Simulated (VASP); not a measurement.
# LaS (Pm-3m) in VASP: notebook

LaS is run at these levels: LDA; tasks: single point.

All numbers are computed with VASP 6.6.1; they aren't measurements. Logs are shortened: lines on timing, memory, paths and dates and some standing lists are left out, and cuts for length are marked.

**1. The cell of the first run**

The structure is cubic, space group Pm-3m (No. 221). Conventional cell: a = 3.134 Å, b = 3.134 Å, c = 3.134 Å, α = 90.00°, β = 90.00°, γ = 90.00°. Within 3.6 Å of La (site symmetry m-3m) lie 8 S at 2.71 Å and 6 La at 3.13 Å. Within 3.6 Å of S (site symmetry m-3m) lie 8 La at 2.71 Å and 6 S at 3.13 Å.

**2. Single point, LDA**

INCAR reads:

```
ALGO     = Normal         # electronic algorithm
EDIFF    = 1E-6           # SCF threshold, eV
ENCUT    = 500            # plane-wave cutoff, eV
GGA      = CA             # functional
GGA_COMPAT= F            
ISIF     = 2              # what is computed and relaxed
ISMEAR   = 0              # smearing method
LASPH    = T              # aspherical terms in the spheres
LCHARG   = F              # write CHGCAR
LMAXMIX  = 6              # l up to which the mixer works
LREAL    = F              # projectors in reciprocal space
LWAVE    = F              # write WAVECAR
NBANDS   = 16             # bands
NELM     = 200            # most SCF steps
PREC     = Accurate       # precision mode
SIGMA    = 0.1            # smearing width, eV
```

KPOINTS reads:

```
k-points
0
Gamma
  14 14 14
```

POSCAR reads:

```
LaS
1.0
    3.1340698637      0.0000000000      0.0000000000
    0.0000000000      3.1340698637      0.0000000000
    0.0000000000      0.0000000000      3.1340698637
La S
1 1
Direct
    0.0000000000      0.0000000000      0.0000000000
    0.5000000000      0.5000000000      0.5000000000
```

Potentials or basis: VASP PAW LDA potentials, release 64 (La, S).

Started as:

```
$ cat potpaw_LDA.64/La/POTCAR potpaw_LDA.64/S/POTCAR > POTCAR
$ mpirun -np 1 vasp_std > vasp.out
```

OUTCAR:

```text
EDIFF = 1E-6
   ENCUT = 500
   GGA = CA
   ISIF = 2
   ISMEAR = 0
   LASPH = T
   LREAL = F
   NELM = 200
   PREC = Accurate

 ion  position               nearest neighbor table
   1  0.000  0.000  0.000-   2 2.71   2 2.71   2 2.71   2 2.71   2 2.71   2 2.71   2 2.71   2 2.71

   2  0.500  0.500  0.500-   1 2.71   1 2.71   1 2.71   1 2.71   1 2.71   1 2.71   1 2.71   1 2.71

  LATTYP: Found a simple cubic cell.
 ALAT       =     3.1340698637

  Lattice vectors:

 A1 = (   3.1340698637,   0.0000000000,   0.0000000000)
 A2 = (   0.0000000000,   3.1340698637,   0.0000000000)
 A3 = (   0.0000000000,   0.0000000000,   3.1340698637)

Analysis of symmetry for initial positions (statically):
=====================================================================
 Subroutine PRICEL returns:
 Original cell was already a primitive cell.

 Routine SETGRP: Setting up the symmetry group for a
 simple cubic supercell.

 Subroutine GETGRP returns: Found 48 space group operations
 (whereof 48 operations were pure point group operations)
 out of a pool of 48 trial point group operations.

The static configuration has the point symmetry O_h .

Analysis of symmetry for dynamics (positions and initial velocities):
=====================================================================
 Subroutine PRICEL returns:
 Original cell was already a primitive cell.

 Routine SETGRP: Setting up the symmetry group for a
 simple cubic supercell.

 Subroutine GETGRP returns: Found 48 space group operations
 (whereof 48 operations were pure point group operations)
 out of a pool of 48 trial point group operations.

The dynamic configuration has the point symmetry O_h .

 Subroutine INISYM returns: Found 48 space group operations
 (whereof 48 operations are pure point group operations),
 and found     1 'primitive' translations

----------------------------------------------------------------------------------------

                                     Primitive cell

  volume of cell :      30.7841

  direct lattice vectors                    reciprocal lattice vectors
     3.134069864  0.000000000  0.000000000     0.319073934  0.000000000  0.000000000
     0.000000000  3.134069864  0.000000000     0.000000000  0.319073934  0.000000000
     0.000000000  0.000000000  3.134069864     0.000000000  0.000000000  0.319073934

  length of vectors
     3.134069864  3.134069864  3.134069864     0.319073934  0.319073934  0.319073934

  position of ions in fractional coordinates (direct lattice)
     0.000000000  0.000000000  0.000000000
     0.500000000  0.500000000  0.500000000

  ion indices of the primitive-cell ions
   primitive index   ion index
                 1           1
                 2           2

----------------------------------------------------------------------------------------

 KPOINTS: k-points

Automatic generation of k-mesh.
 Grid dimensions read from file:
 generate k-points for:   14   14   14

 Generating k-lattice:

  Cartesian coordinates                     Fractional coordinates (reciprocal lattice)
     0.022790995  0.000000000  0.000000000     0.071428571  0.000000000  0.000000000
     0.000000000  0.022790995  0.000000000     0.000000000  0.071428571  0.000000000
     0.000000000  0.000000000  0.022790995     0.000000000  0.000000000  0.071428571

  Length of vectors
     0.022790995  0.022790995  0.022790995

  Shift w.r.t. Gamma in fractional coordinates (k-lattice)
     0.000000000  0.000000000  0.000000000

 Subroutine IBZKPT returns following result:
 ===========================================

 Found    120 irreducible k-points:

 Following reciprocal coordinates:
            Coordinates               Weight
  0.000000  0.000000  0.000000      1.000000
  0.071429  0.000000  0.000000      6.000000
  0.142857  0.000000  0.000000      6.000000
  0.214286  0.000000  0.000000      6.000000
  0.285714  0.000000  0.000000      6.000000
  0.357143  0.000000  0.000000      6.000000
[... 16 lines left out ...]
  0.285714  0.214286  0.000000     24.000000
  0.357143  0.214286  0.000000     24.000000
 [... further k-points ...]
   k-points           NKPTS =    120   k-points in BZ     NKDIM =    120   number of bands    NBANDS=     16
   number of dos      NEDOS =    301   number of ions     NIONS =      2
   total plane-waves  NPLWV =  13824
   dimension x,y,z NGX =    24 NGY =   24 NGZ =   24
   dimension x,y,z NGXF=    48 NGYF=   48 NGZF=   48
   ions per type =               1   1
   NGX,Y,Z   is equivalent  to a cutoff of  12.73, 12.73, 12.73 a.u.
   NGXF,Y,Z  is equivalent  to a cutoff of  25.46, 25.46, 25.46 a.u.
 SYSTEM =  unknown system
   PREC   = accura    normal or accurate (medium, high low for compatibility)
   ISTART =      0    job   : 0-new  1-cont  2-samecut
   ICHARG =      2    charge: 1-file 2-atom 10-const
   ISPIN  =      1    spin polarized calculation?
   LNONCOLLINEAR =      F non collinear calculations
   LSORBIT =      F    spin-orbit coupling
   LASPH  =      T    aspherical Exc in radial PAW
   ENCUT  =  500.0 eV  36.75 Ry    6.06 a.u.   5.71  5.71  5.71*2*pi/ulx,y,z
   NELM   =    200;   NELMIN=  2; NELMDL= -5     # of ELM steps
   EDIFF  = 0.1E-05   stopping-criterion for ELM
   LREAL  =      F    real-space projection
   EDIFFG = 0.1E-04   stopping-criterion for IOM
   NSW    =      0    number of steps for IOM
   IBRION =     -1    ionic relax: 0-MD 1-quasi-New 2-CG
   NFREE  =      0    steps in history (QN), initial steepest desc. (CG)
   ISIF   =      2    stress and relaxation
   ISYM   =      2    0-nonsym 1-usesym 2-fastsym
   POTIM  = 0.5000    time-step for ionic-motion
   TEBEG  =    0.0;   TEEND  =   0.0 temperature during run
   PSTRESS=    0.0 pullay stress
   NELECT =      17.0000    total number of electrons
   NUPDOWN=      -1.0000    fix difference up-down
   EMIN   =  10.00;   EMAX   =-10.00  energy-range for DOS
   EFERMI =   0.00;   METHOD = LEGACY
   ISMEAR =     0;   SIGMA  =   0.10  broadening in eV -4-tet -1-fermi 0-gaus
   EFERMI_NEDOS =   21; number of points for ismear=-14 and -15
   IALGO  =     38    algorithm
   IMIX   =      4    mixing-type and parameters
     AMIX     =   0.40;   BMIX     =  1.00
     AMIX_MAG =   1.60;   BMIX_MAG =  1.00
  volume/ion in A,a.u.               =      15.39       103.87
  Fermi-wavevector in a.u.,A,eV,Ry     =   1.343123  2.538135 24.544631  1.803979
  Thomas-Fermi vector in A             =   2.471222
   LORBIT       =      0    0 simple, 1 ext, 2 COOP (PROOUT), +10 PAW based schemes
   GGA     = CA    functional components
   LHFCALC =     F    Hartree Fock is set to
   AEXX    =    0.0000 exact exchange contribution
   IVDW    =     0    specifies the selected vdW correction
   LEPSILON=     F    determine dielectric tensor
   LRPA    =     F    only Hartree local field effects (RPA)
 non-spin polarized calculation
 Gauss-broadening in eV      SIGMA  =   0.10
  energy-cutoff  :      500.00
  volume of cell :       30.78
 maximum number of plane-waves:       804
 NGX is ok and might be reduce to    24

 number of electron      17.0000003 magnetization

 Free energy of the ion-electron system (eV)
  ---------------------------------------------------
  ext. energy  EPLUGINS =         0.00000000
  ---------------------------------------------------
  free energy    TOTEN  =       -12.58956137 eV

  energy without entropy =      -12.58454651  energy(sigma->0) =      -12.58705394

 E-fermi :  15.2902     XC(G=0): -12.7336

 val. band max:       15.2837926310   @ k =   0.5000   0.3571   0.0714
 cond. band min:      15.3216915615   @ k =   0.2143   0.1429   0.1429
 fundamental gap:      0.0378989305
 Fermi energy:        15.2901923418

 k-point     1 :       0.0000    0.0000    0.0000
  band No.  band energies     occupation
      1     -17.7179      2.00000
      2      -0.2194      2.00000
      3      -0.2194      2.00000
      4      -0.2194      2.00000
      5       0.2579      2.00000
      6      12.0233      2.00000
[... 8 lines left out ...]
     15      19.2457      0.00000
     16      19.2457      0.00000

 k-point     2 :       0.0714    0.0000    0.0000
  band No.  band energies     occupation
      1     -17.6918      2.00000
      2      -0.9459      2.00000
      3      -0.1919      2.00000
      4      -0.1919      2.00000
      5       0.8941      2.00000
      6      12.0544      2.00000
[... 8 lines left out ...]
     15      19.1377      0.00000
     16      19.1377      0.00000

 k-point     3 :       0.1429    0.0000    0.0000
  band No.  band energies     occupation
      1     -17.6175      2.00000
      2      -1.9038      2.00000
      3      -0.1134      2.00000
      4      -0.1134      2.00000
      5       1.6216      2.00000
      6      11.6710      2.00000
[... 8 lines left out ...]
     15      18.9584      0.00000
     16      18.9584      0.00000

 k-point     4 :       0.2143    0.0000    0.0000
  band No.  band energies     occupation
      1     -17.5064      2.00000
      2      -2.8375      2.00000
      3       0.0039      2.00000
      4       0.0039      2.00000
      5       2.2818      2.00000
      6      10.8433      2.00000
[... 8 lines left out ...]
     15      18.8382      0.00000
     16      18.8382      0.00000

 k-point     5 :       0.2857    0.0000    0.0000
  band No.  band energies     occupation
      1     -17.3777      2.00000
      2      -3.6631      2.00000
      3       0.1401      2.00000
      4       0.1401      2.00000
      5       2.8942      2.00000
      6       9.9023      2.00000
[... 8 lines left out ...]
     15      18.7862      0.00000
     16      18.7862      0.00000

 k-point     6 :       0.3571    0.0000    0.0000
  band No.  band energies     occupation
      1     -17.2563      2.00000
      2      -4.3108      2.00000
      3       0.2689      2.00000
      4       0.2689      2.00000
      5       3.4545      2.00000
      6       9.0256      2.00000
[... 8 lines left out ...]
     15      18.7783      0.00000
     16      18.7783      0.00000
[... 267 lines left out ...]
 k-point    21 :       0.5000    0.1429    0.0000
  band No.  band energies     occupation
      1     -17.0486      2.00000
      2      -4.6363      2.00000
      3      -0.4531      2.00000
      4       0.4749      2.00000
      5       3.4410      2.00000
      6       8.8498      2.00000
[... 8 lines left out ...]
     15      18.6864      0.00000
     16      18.7971      0.00000

 k-point    22 :       0.2143    0.2143    0.0000
  band No.  band energies     occupation
      1     -17.3038      2.00000
      2      -2.8959      2.00000
      3      -1.5547      2.00000
      4       0.2082      2.00000
      5       3.0806      2.00000
      6       9.7437      2.00000
[... 8 lines left out ...]
     15      18.4583      0.00000
     16      18.9585      0.00000

 k-point    23 :       0.2857    0.2143    0.0000
  band No.  band energies     occupation
      1     -17.1808      2.00000
      2      -3.3403      2.00000
      3      -1.6419      2.00000
      4       0.3318      2.00000
      5       3.1198      2.00000
      6       9.4019      2.00000
[... 8 lines left out ...]
     15      18.3923      0.00000
     16      18.9178      0.00000

 k-point    24 :       0.3571    0.2143    0.0000
  band No.  band energies     occupation
      1     -17.0650      2.00000
      2      -3.8610      2.00000
      3      -1.4765      2.00000
      4       0.4479      2.00000
      5       2.9993      2.00000
      6       9.3081      2.00000
[... 8 lines left out ...]
     15      18.4467      0.00000
     16      18.8501      0.00000

 [... further k-points ...]

------------------------ aborting loop because EDIFF is reached ----------------------------------------

  FORCE on cell =-STRESS in cart. coord.  units (eV):
  Direction    XX          YY          ZZ          XY          YZ          ZX
  --------------------------------------------------------------------------------------
  -------------------------------------------------------------------------------------
  Total       11.4774733     11.4774733     11.4774733      0.0000000      0.0000000     -0.0000000
  in kB      597.3527295    597.3527295    597.3527295      0.0000000      0.0000000     -0.0000000
  external PRESSURE =     597.3527295 kB  Pullay stress =       0.0000000 kB

 VOLUME and BASIS-vectors are now :
 -----------------------------------------------------------------------------
  energy-cutoff  :      500.00
  volume of cell :       30.78
      direct lattice vectors                 reciprocal lattice vectors
     3.134069864  0.000000000  0.000000000     0.319073934  0.000000000  0.000000000
     0.000000000  3.134069864  0.000000000     0.000000000  0.319073934  0.000000000
     0.000000000  0.000000000  3.134069864     0.000000000  0.000000000  0.319073934

 POSITION                                       TOTAL-FORCE (eV/Angst)
 -----------------------------------------------------------------------------------
      0.00000      0.00000      0.00000         0.000000      0.000000      0.000000
      1.56703      1.56703      1.56703         0.000000      0.000000      0.000000
 -----------------------------------------------------------------------------------
    total drift:                               -0.000000      0.000000     -0.000000

  FREE ENERGIE OF THE ION-ELECTRON SYSTEM (eV)
  ---------------------------------------------------
  free  energy   TOTEN  =       -12.5895613731 eV

  energy  without entropy=      -12.5845465082  energy(sigma->0) =      -12.58705394
```

Wall time 23 s (1 thread of Intel Xeon 8481C, shared host); peak memory 0.19 GiB.

What came out:

| Item | Value |
| --- | --- |
| Free energy | -12.5896 eV |
| Pressure | 59.7 GPa |
| Band gap on the k mesh | zero (an odd number of electrons rules out a gap without spin polarisation) |

Levels at points of the mesh, in eV from the Fermi level:
| k point | band 4 | band 5 | band 6 | band 7 | band 8 | band 9 | band 10 | band 11 | band 12 | band 13 |
| --- | --- | --- | --- | --- | --- | --- | --- | --- | --- | --- |
| (0.00, 0.00, 0.00) | -15.51 | -15.03 | -3.27 | -3.27 | -2.05 | -2.05 | -2.05 | 2.40 | 2.40 | 2.40 |
| (0.50, 0.00, 0.00) | -14.89 | -11.21 | -7.18 | -4.25 | -4.25 | -1.20 | 0.20 | 2.31 | 2.44 | 2.44 |
| (0.50, 0.50, 0.00) | -14.91 | -14.45 | -3.91 | -3.91 | -2.93 | -0.71 | 1.45 | 1.45 | 2.16 | 2.62 |
| (0.50, 0.50, 0.50) | -17.46 | -13.34 | -8.46 | -8.46 | -8.46 | 2.76 | 2.76 | 2.76 | 3.29 | 3.29 |

Caveat: the cell stands under pressure; spin-orbit coupling is left out, which moves the levels of the heavy elements; an odd number of electrons without spin polarisation forces a metal; a magnetic or distorted state may lie lower.

**3. Single point, LDA**

This run uses another cell than the first one, of 19.96 Å³/atom.

INCAR reads:

```
SYSTEM = LaS
  PREC = Accurate
  ENCUT = 500
  EDIFF = 1E-6
  ISMEAR = 0
  SIGMA = 0.1
  LREAL = .False.
  LASPH = .True.
  NELM = 200
  ALGO = Normal
  ISIF = 2
  LWAVE = .False.
  LCHARG = .False.
  GGA = CA
  NBANDS = 16
  GGA_COMPAT = .False.
  LMAXMIX = 6
```

KPOINTS reads:

```
regular mesh
0
Gamma
  14 14 14
  0 0 0
```

POSCAR reads:

```
LaS
1.0
    3.4177818394      0.0000000000      0.0000000000
    0.0000000000      3.4177818394      0.0000000000
    0.0000000000      0.0000000000      3.4177818394
La S
1 1
Direct
    0.0000000000      0.0000000000      0.0000000000
    0.5000000000      0.5000000000      0.5000000000
```

Potentials or basis: VASP PAW LDA potentials, release 64 (La, S).

Started as:

```
$ cat potpaw_LDA.64/La/POTCAR potpaw_LDA.64/S/POTCAR > POTCAR
$ mpirun -np 1 vasp_std > vasp.out
```

Run time: 42 s. Hardware: 1 thread of Intel Xeon (Emerald Rapids), shared host; peak memory 0.22 GiB.

It converged, with:

- Free energy: -14.2176 eV
- Pressure: 7.1 GPa
- Band gap on the k mesh: zero (an odd number of electrons rules out a gap without spin polarisation)

Levels at points of the mesh, in eV from the Fermi level:
| k point | band 4 | band 5 | band 6 | band 7 | band 8 | band 9 | band 10 | band 11 | band 12 | band 13 |
| --- | --- | --- | --- | --- | --- | --- | --- | --- | --- | --- |
| (0.00, 0.00, 0.00) | -16.02 | -14.34 | -2.43 | -2.43 | -2.43 | -2.15 | -2.15 | 1.77 | 1.77 | 1.77 |
| (0.50, 0.00, 0.00) | -15.76 | -12.15 | -6.42 | -3.59 | -3.59 | -0.72 | 0.69 | 1.62 | 1.78 | 1.78 |
| (0.50, 0.50, 0.00) | -15.57 | -13.74 | -4.07 | -4.07 | -2.60 | -0.72 | 1.38 | 1.60 | 1.60 | 1.76 |
| (0.50, 0.50, 0.50) | -17.14 | -12.86 | -6.70 | -6.70 | -6.70 | 1.89 | 1.89 | 1.89 | 2.25 | 2.26 |

Caveat: the cell stands under pressure; spin-orbit coupling is left out, which moves the levels of the heavy elements; an odd number of electrons without spin polarisation forces a metal; a magnetic or distorted state may lie lower.

**4. Single point, LDA**

This run uses another cell than the first one, of 18.51 Å³/atom.

INCAR reads:

```
  PREC = Accurate
  ENCUT = 500
  EDIFF = 1E-6
  ISMEAR = 0
  SIGMA = 0.1
  LREAL = F
  LASPH = T
  NELM = 200
  ALGO = Normal
  ISIF = 2
  LWAVE = F
  LCHARG = T
  GGA = CA
  LELF = T
  LVHAR = T
  NBANDS = 16
  GGA_COMPAT = F
  LMAXMIX = 6
```

KPOINTS reads:

```
regular mesh
0
Gamma
  14 14 14
```

POSCAR reads:

```
LaS
1.0
    3.3327130802      0.0000000000      0.0000000000
    0.0000000000      3.3327130802      0.0000000000
    0.0000000000      0.0000000000      3.3327130802
La S
1 1
Direct
    0.0000000000      0.0000000000      0.0000000000
    0.5000000000      0.5000000000      0.5000000000
```

Started as:

```
$ cat potpaw_LDA.64/La/POTCAR potpaw_LDA.64/S/POTCAR > POTCAR
$ mpirun -np 1 vasp_std > vasp.out
```

Run time: 42 s. Hardware: 1 thread of Intel Xeon (Emerald Rapids), shared host; peak memory 0.2 GiB.

The run converged. Its results:

```
Free energy            : -13.9956 eV
Pressure               : 17.9 GPa
Band gap on the k mesh : zero (an odd number of electrons rules out a gap without spin polarisation)
```

Levels at points of the mesh, in eV from the Fermi level:
| k point | band 5 | band 6 | band 7 | band 8 | band 9 | band 10 | band 11 | band 12 |
| --- | --- | --- | --- | --- | --- | --- | --- | --- |
| (0.00, 0.00, 0.00) | -14.58 | -2.44 | -2.44 | -2.37 | -2.37 | -2.37 | 1.96 | 1.96 |
| (0.50, 0.00, 0.00) | -11.94 | -6.67 | -3.77 | -3.77 | -0.84 | 0.61 | 1.82 | 1.97 |
| (0.50, 0.50, 0.00) | -14.04 | -4.06 | -4.06 | -2.69 | -0.74 | 1.58 | 1.58 | 1.58 |
| (0.50, 0.50, 0.50) | -13.00 | -7.18 | -7.18 | -7.18 | 2.14 | 2.14 | 2.14 | 2.55 |

Caveat: the cell stands under pressure; spin-orbit coupling is left out, which moves the levels of the heavy elements; an odd number of electrons without spin polarisation forces a metal; a magnetic or distorted state may lie lower.

**5. The runs side by side**

| cell | gap on the mesh (eV) | pressure (GPa) |
| --- | --- | --- |
| a = 3.134 Å, 2 atoms | none | 59.7 |
| a = 3.418 Å, 2 atoms | none | 7.1 |
| a = 3.333 Å, 2 atoms | none | 17.9 |

Alike in all rows: task single point; level LDA; potentials or basis VASP PAW LDA potentials, release 64 (La, S); no spin polarisation; k mesh 14 × 14 × 14; cutoff (eV) 500; smearing gaussian 0.1 eV.

Caveats: the cell stands under pressure; spin-orbit coupling is left out, which moves the levels of the heavy elements; an odd number of electrons without spin polarisation forces a metal; a magnetic or distorted state may lie lower.

Absolute energies hang on the potentials; compare differences alone.

The gap in the log of VASP goes by the Fermi energy; the results here count the filled bands.